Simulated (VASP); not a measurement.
# Zn2CdSe3 (P6/mmm) in VASP: further runs

The runs below take Zn2CdSe3 through single point, with PBE.

All numbers are computed with VASP 6.6.1; they aren't measurements. Logs are shortened: lines on timing, memory, paths and dates and some standing lists are left out, and cuts for length are marked.

## 1. The cell of the first run

It takes space group P6/mmm (No. 191, hexagonal). Conventional cell: a = 5.367 Å, b = 5.367 Å, c = 5.231 Å, α = 90.00°, β = 90.00°, γ = 120.00°. Within 3.5 Å of Zn (site symmetry -6m2) lie 5 Se at 2.62 to 3.10 Å and 3 Zn at 3.10 Å. Within 3.5 Å of Cd (site symmetry 6/mmm) lie 8 Se at 2.62 to 3.10 Å. Within 3.5 Å of Se (site symmetry 6/mmm) lie 2 Cd at 2.62 Å and 6 Zn at 3.10 Å. Within 3.5 Å of Se (site symmetry -6m2) lie 2 Zn at 2.62 Å and 3 Se at 3.10 Å and 3 Cd at 3.10 Å.

The cell was generated, and may not be a known phase.

## 2. Single point, PBE

File INCAR:

```
SYSTEM = Zn2CdSe3
PREC = Accurate
ENCUT = 500
EDIFF = 1E-6
ISMEAR = 0
SIGMA = 0.15
LREAL = .FALSE.
LASPH = .TRUE.
NELM = 120
ALGO = Normal
ISIF = 2
LWAVE = .FALSE.
LCHARG = .FALSE.
GGA = PE
NBANDS = 36
GGA_COMPAT = .FALSE.
```

File KPOINTS:

```
regular mesh
0
G
  3 3 2
  0 0 0
```

File POSCAR:

```
Zn2CdSe3
1.0
    5.3670226293      0.0000000000      0.0000000000
   -2.6835113146      4.6479779396      0.0000000000
    0.0000000000      0.0000000000      5.2314211380
Zn Cd Se
2 1 3
Direct
    0.3333333333      0.6666666667      0.5000000000
    0.6666666667      0.3333333333      0.5000000000
    0.0000000000      0.0000000000      0.0000000000
    0.0000000000      0.0000000000      0.5000000000
    0.3333333333      0.6666666667      0.0000000000
    0.6666666667      0.3333333333      0.0000000000
```

Potentials or basis: VASP PAW PBE potentials, release 64 (Zn, Cd, Se).

Command:

```bash
$ cat potpaw_PBE.64/Zn/POTCAR potpaw_PBE.64/Cd/POTCAR potpaw_PBE.64/Se/POTCAR > POTCAR
$ mpirun -np 1 vasp_std > vasp.out
```

OUTCAR:

```text
SYSTEM = Zn2CdSe3
   PREC = Accurate
   ENCUT = 500
   EDIFF = 1E-6
   ISMEAR = 0
   LREAL = .FALSE.
   LASPH = .TRUE.
   NELM = 120
   ISIF = 2
   GGA = PE

 ion  position               nearest neighbor table
   1  0.333  0.667  0.500-   5 2.62   5 2.62
   2  0.667  0.333  0.500-   6 2.62   6 2.62
   3  0.000  0.000  0.000-   4 2.62   4 2.62   6 3.10   5 3.10   5 3.10   6 3.10   6 3.10   5 3.10

   4  0.000  0.000  0.500-   3 2.62   3 2.62
   5  0.333  0.667  0.000-   1 2.62   1 2.62   3 3.10   3 3.10   3 3.10
   6  0.667  0.333  0.000-   2 2.62   2 2.62   3 3.10   3 3.10   3 3.10

  LATTYP: Found a hexagonal cell.
 ALAT       =     5.3670226293
 C/A-ratio  =     0.9747343172

  Lattice vectors:

 A1 = (   5.3670226293,   0.0000000000,   0.0000000000)
 A2 = (  -2.6835113146,   4.6479779396,   0.0000000000)
 A3 = (   0.0000000000,   0.0000000000,   5.2314211380)

Analysis of symmetry for initial positions (statically):
=====================================================================
 Subroutine PRICEL returns:
 Original cell was already a primitive cell.

 Routine SETGRP: Setting up the symmetry group for a
 hexagonal supercell.

 Subroutine GETGRP returns: Found 24 space group operations
 (whereof 24 operations were pure point group operations)
 out of a pool of 24 trial point group operations.

The static configuration has the point symmetry D_6h.

Analysis of symmetry for dynamics (positions and initial velocities):
=====================================================================
 Subroutine PRICEL returns:
 Original cell was already a primitive cell.

 Routine SETGRP: Setting up the symmetry group for a
 hexagonal supercell.

 Subroutine GETGRP returns: Found 24 space group operations
 (whereof 24 operations were pure point group operations)
 out of a pool of 24 trial point group operations.

The dynamic configuration has the point symmetry D_6h.

 Subroutine INISYM returns: Found 24 space group operations
 (whereof 24 operations are pure point group operations),
 and found     1 'primitive' translations

----------------------------------------------------------------------------------------

                                     Primitive cell

  volume of cell :     130.5020

  direct lattice vectors                    reciprocal lattice vectors
     5.367022629  0.000000000  0.000000000     0.186323045  0.107573660  0.000000000
    -2.683511315  4.647977940  0.000000000     0.000000000  0.215147321  0.000000000
     0.000000000  0.000000000  5.231421138     0.000000000  0.000000000  0.191152647

  length of vectors
     5.367022629  5.367022629  5.231421138     0.215147321  0.215147321  0.191152647

  position of ions in fractional coordinates (direct lattice)
     0.333333333  0.666666667  0.500000000
     0.666666667  0.333333333  0.500000000
     0.000000000  0.000000000  0.000000000
     0.000000000  0.000000000  0.500000000
     0.333333333  0.666666667  0.000000000
     0.666666667  0.333333333  0.000000000

  ion indices of the primitive-cell ions
   primitive index   ion index
                 1           1
                 2           2
                 3           3
                 4           4
                 5           5
                 6           6

----------------------------------------------------------------------------------------

 KPOINTS: regular mesh

Automatic generation of k-mesh.
 Grid dimensions read from file:
 generate k-points for:    3    3    2

 Generating k-lattice:

  Cartesian coordinates                     Fractional coordinates (reciprocal lattice)
     0.062107682  0.035857887  0.000000000     0.333333333  0.000000000  0.000000000
     0.000000000  0.071715774  0.000000000     0.000000000  0.333333333  0.000000000
     0.000000000  0.000000000  0.095576324     0.000000000  0.000000000  0.500000000

  Length of vectors
     0.071715774  0.071715774  0.095576324

  Shift w.r.t. Gamma in fractional coordinates (k-lattice)
     0.000000000  0.000000000  0.000000000

 Subroutine IBZKPT returns following result:
 ===========================================

 Found      6 irreducible k-points:

 Following reciprocal coordinates:
            Coordinates               Weight
  0.000000  0.000000  0.000000      1.000000
  0.333333  0.000000  0.000000      6.000000
  0.333333  0.333333  0.000000      2.000000
  0.000000  0.000000  0.500000      1.000000
  0.333333  0.000000  0.500000      6.000000
  0.333333  0.333333  0.500000      2.000000
   k-points           NKPTS =      6   k-points in BZ     NKDIM =      6   number of bands    NBANDS=     36
   number of dos      NEDOS =    301   number of ions     NIONS =      6
   total plane-waves  NPLWV =  64000
   dimension x,y,z NGX =    40 NGY =   40 NGZ =   40
   dimension x,y,z NGXF=    80 NGYF=   80 NGZF=   80
   ions per type =               2   1   3
   NGX,Y,Z   is equivalent  to a cutoff of  12.39, 12.39, 12.71 a.u.
   NGXF,Y,Z  is equivalent  to a cutoff of  24.78, 24.78, 25.42 a.u.
 SYSTEM =  Zn2CdSe3
   PREC   = accura    normal or accurate (medium, high low for compatibility)
   ISTART =      0    job   : 0-new  1-cont  2-samecut
   ICHARG =      2    charge: 1-file 2-atom 10-const
   ISPIN  =      1    spin polarized calculation?
   LNONCOLLINEAR =      F non collinear calculations
   LSORBIT =      F    spin-orbit coupling
   LASPH  =      T    aspherical Exc in radial PAW
   ENCUT  =  500.0 eV  36.75 Ry    6.06 a.u.   9.79  9.79  9.54*2*pi/ulx,y,z
   NELM   =    120;   NELMIN=  2; NELMDL= -5     # of ELM steps
   EDIFF  = 0.1E-05   stopping-criterion for ELM
   LREAL  =      F    real-space projection
   EDIFFG = 0.1E-04   stopping-criterion for IOM
   NSW    =      0    number of steps for IOM
   IBRION =     -1    ionic relax: 0-MD 1-quasi-New 2-CG
   NFREE  =      0    steps in history (QN), initial steepest desc. (CG)
   ISIF   =      2    stress and relaxation
   ISYM   =      2    0-nonsym 1-usesym 2-fastsym
   POTIM  = 0.5000    time-step for ionic-motion
   TEBEG  =    0.0;   TEEND  =   0.0 temperature during run
   PSTRESS=    0.0 pullay stress
   NELECT =      54.0000    total number of electrons
   NUPDOWN=      -1.0000    fix difference up-down
   EMIN   =  10.00;   EMAX   =-10.00  energy-range for DOS
   EFERMI =   0.00;   METHOD = LEGACY
   ISMEAR =     0;   SIGMA  =   0.15  broadening in eV -4-tet -1-fermi 0-gaus
   EFERMI_NEDOS =   21; number of points for ismear=-14 and -15
   IALGO  =     38    algorithm
   IMIX   =      4    mixing-type and parameters
     AMIX     =   0.40;   BMIX     =  1.00
     AMIX_MAG =   1.60;   BMIX_MAG =  1.00
  volume/ion in A,a.u.               =      21.75       146.78
  Fermi-wavevector in a.u.,A,eV,Ry     =   1.219927  2.305327 20.248474  1.488221
  Thomas-Fermi vector in A             =   2.355162
   LORBIT       =      0    0 simple, 1 ext, 2 COOP (PROOUT), +10 PAW based schemes
   GGA     = PE    functional components
   LHFCALC =     F    Hartree Fock is set to
   AEXX    =    0.0000 exact exchange contribution
   IVDW    =     0    specifies the selected vdW correction
   LEPSILON=     F    determine dielectric tensor
   LRPA    =     F    only Hartree local field effects (RPA)
 non-spin polarized calculation
 Gauss-broadening in eV      SIGMA  =   0.15
  energy-cutoff  :      500.00
  volume of cell :      130.50
 maximum number of plane-waves:      3367
 NGX is ok and might be reduce to    40

 number of electron      53.9999991 magnetization

 Free energy of the ion-electron system (eV)
  ---------------------------------------------------
  ext. energy  EPLUGINS =         0.00000000
  ---------------------------------------------------
  free energy    TOTEN  =       -14.15482052 eV

  energy without entropy =      -14.06950749  energy(sigma->0) =      -14.11216401

 E-fermi :   3.1824     XC(G=0): -10.1068

 val. band max:        3.1193456534   @ k =   0.3333   0.0000   0.0000
 cond. band min:       3.1974462396   @ k =   0.3333   0.0000   0.5000
 fundamental gap:      0.0781005863
 Fermi energy:         3.1823738394

 k-point     1 :       0.0000    0.0000    0.0000
  band No.  band energies     occupation
      1     -10.9723      2.00000
      2      -9.9575      2.00000
      3      -8.7497      2.00000
      4      -5.2613      2.00000
      5      -5.2613      2.00000
      6      -5.1912      2.00000
[... 28 lines left out ...]
     35       9.9271      0.00000
     36       9.9271      0.00000

 k-point     2 :       0.3333    0.0000    0.0000
  band No.  band energies     occupation
      1     -10.5597      2.00000
      2      -9.9993      2.00000
      3      -9.2866      2.00000
      4      -5.2136      2.00000
      5      -5.1961      2.00000
      6      -5.1881      2.00000
[... 28 lines left out ...]
     35       9.4038      0.00000
     36       9.4495      0.00000

 k-point     3 :       0.3333    0.3333    0.0000
  band No.  band energies     occupation
      1     -10.1798      2.00000
      2      -9.8613      2.00000
      3      -9.8613      2.00000
      4      -5.2113      2.00000
      5      -5.2113      2.00000
      6      -5.0929      2.00000
[... 28 lines left out ...]
     35       9.6597      0.00000
     36       9.6597      0.00000

 k-point     4 :       0.0000    0.0000    0.5000
  band No.  band energies     occupation
      1     -10.6114      2.00000
      2      -9.9983      2.00000
      3      -8.5903      2.00000
      4      -5.7343      2.00000
      5      -5.2698      2.00000
      6      -5.2698      2.00000
[... 28 lines left out ...]
     35       9.2288      0.00000
     36       9.5268      0.00000

 k-point     5 :       0.3333    0.0000    0.5000
  band No.  band energies     occupation
      1     -10.2331      2.00000
      2      -9.9192      2.00000
      3      -9.1514      2.00000
      4      -5.7408      2.00000
      5      -5.3297      2.00000
      6      -5.2567      2.00000
[... 28 lines left out ...]
     35       8.3423      0.00000
     36       8.8164      0.00000

 k-point     6 :       0.3333    0.3333    0.5000
  band No.  band energies     occupation
      1      -9.8794      2.00000
      2      -9.7165      2.00000
      3      -9.7165      2.00000
      4      -5.7474      2.00000
      5      -5.3043      2.00000
      6      -5.3043      2.00000
[... 28 lines left out ...]
     35       8.6338      0.00000
     36       8.6338      0.00000

------------------------ aborting loop because EDIFF is reached ----------------------------------------

  FORCE on cell =-STRESS in cart. coord.  units (eV):
  Direction    XX          YY          ZZ          XY          YZ          ZX
  --------------------------------------------------------------------------------------
  -------------------------------------------------------------------------------------
  Total       -0.2966364     -0.2966364      0.1910429     -0.0000000      0.0000000      0.0000000
  in kB       -3.6418152     -3.6418152      2.3454405     -0.0000000      0.0000000      0.0000000
  external PRESSURE =      -1.6460633 kB  Pullay stress =       0.0000000 kB

 VOLUME and BASIS-vectors are now :
 -----------------------------------------------------------------------------
  energy-cutoff  :      500.00
  volume of cell :      130.50
      direct lattice vectors                 reciprocal lattice vectors
     5.367022629  0.000000000  0.000000000     0.186323045  0.107573660  0.000000000
    -2.683511315  4.647977940  0.000000000     0.000000000  0.215147321  0.000000000
     0.000000000  0.000000000  5.231421138     0.000000000  0.000000000  0.191152647

 POSITION                                       TOTAL-FORCE (eV/Angst)
 -----------------------------------------------------------------------------------
     -0.00000      3.09865      2.61571         0.000000      0.000000      0.000000
      2.68351      1.54933      2.61571         0.000000     -0.000000     -0.000000
      0.00000      0.00000      0.00000        -0.000000     -0.000000      0.000000
      0.00000      0.00000      2.61571        -0.000000     -0.000000      0.000000
     -0.00000      3.09865      0.00000        -0.000000      0.000000      0.000000
      2.68351      1.54933      0.00000         0.000000      0.000000      0.000000
 -----------------------------------------------------------------------------------
    total drift:                                0.000000      0.000000      0.000000

  FREE ENERGIE OF THE ION-ELECTRON SYSTEM (eV)
  ---------------------------------------------------
  free  energy   TOTEN  =       -14.1548205228 eV

  energy  without entropy=      -14.0695074918  energy(sigma->0) =      -14.11216401
```

Wall time 33 s (1 thread of Intel Xeon (Emerald Rapids), shared host); peak memory 0.25 GiB.

What came out:

```
Free energy            : -14.1548 eV
Pressure               : -0.2 GPa
Band gap on the k mesh : zero (bands 27 and 28 overlap by 1.54 eV)
```

Caveat: the k points lie up to 0.60 Å⁻¹ apart, too coarse for converged energies and pressures of a metal.

## 3. Single point, PBE

This run uses another cell than the first one, of 25.24 Å³/atom.

File INCAR:

```
  PREC = Accurate
  ENCUT = 500
  EDIFF = 1E-6
  ISMEAR = 0
  SIGMA = 0.15
  LREAL = F
  LASPH = T
  NELM = 120
  ALGO = Normal
  ISIF = 2
  LWAVE = F
  LCHARG = T
  GGA = PE
  LELF = T
  LVHAR = T
  NBANDS = 36
  GGA_COMPAT = F
```

File KPOINTS:

```
Automatic mesh
0
Gamma
  3 3 2
```

File POSCAR:

```
Zn2CdSe3
1.0
    5.3538669113      0.0000000000      0.0000000000
   -2.6769334556      4.6365847536      0.0000000000
    0.0000000000      0.0000000000      6.1008936419
Zn Cd Se
2 1 3
Direct
    0.3333333333      0.6666666667      0.5000000000
    0.6666666667      0.3333333333      0.5000000000
    0.0000000000      0.0000000000      0.5000000000
    0.5000000000      0.0000000000      0.0000000000
    0.0000000000      0.5000000000      0.0000000000
    0.5000000000      0.5000000000      0.0000000000
```

Potentials or basis: VASP PAW PBE potentials, release 64 (Zn, Cd, Se).

Command:

```bash
$ cat potpaw_PBE.64/Zn/POTCAR potpaw_PBE.64/Cd/POTCAR potpaw_PBE.64/Se/POTCAR > POTCAR
$ mpirun -np 1 vasp_std > vasp.out
```

Run time: 59 s. Hardware: 1 thread of Intel Xeon (Emerald Rapids), shared host; peak memory 0.26 GiB.

It converged, with:

| Property | Result |
| --- | --- |
| Free energy | -10.7398 eV |
| Pressure | -0.1 GPa |
| Band gap on the k mesh | zero (bands 27 and 28 overlap by 0.94 eV) |

Stress tensor (GPa, compression positive):
```
-0.10  0.00  0.00
 0.00 -0.10  0.00
 0.00  0.00 -0.25
```

Levels at points of the mesh, in eV from the Fermi level:
```tsv
k point	band 22	band 23	band 24	band 25	band 26	band 27	band 28	band 29	band 30	band 31
(0.00, 0.00, 0.00)	-4.87	-4.87	-1.03	-1.03	0.65	0.90	2.01	2.01	2.22	2.22
(0.00, 0.00, 0.50)	-4.81	-2.46	-1.45	-1.45	-0.05	0.52	1.44	1.71	1.71	2.68
```

Caveat: the k points lie up to 0.51 Å⁻¹ apart, too coarse for converged energies and pressures of a metal.

The gap in the log of VASP goes by the Fermi energy; the results here count the filled bands.